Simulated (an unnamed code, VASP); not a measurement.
# Ba in VASP and in the unnamed code

```
Ba
1.0
    -2.78231    2.51733    2.51733
     2.51733   -2.78231    2.51733
     2.51733    2.51733   -2.78231
Ba
1
Direct
  0.00000 0.00000 0.00000
```

Alike in both runs: task single point; functional PBE; k mesh 18 × 18 × 18; occupations gaussian, width 0.15 eV; no spin polarisation.

```csv
,VASP,unnamed code
version,VASP 6.6.1,unnamed code
potentials or method,"VASP PAW PBE potentials, release 64 (Ba_sv)","scalar-relativistic, plane waves, PAW"
plane-wave cutoff (eV),520,420
valence electrons in the cell,10,10
```

VASP gave:

| Item | Value |
| --- | --- |
| gap on the k mesh at the Fermi level (eV) | none |
| pressure (GPa) | 0.2 |
| traceless stress, the component that is largest in VASP (GPa) | 1.39 |

Question: What did the unnamed code give for the same quantities?

Answer: gap on the k mesh at the Fermi level (eV): none; pressure (GPa): 0.1; traceless stress, the component that is largest in VASP (GPa): 1.38.

A gap of «none» marks a metal or a gap that the smearing closes. With one functional, cell and mesh, what is left measures potentials, basis and numerics.

Spin-orbit coupling is off throughout.
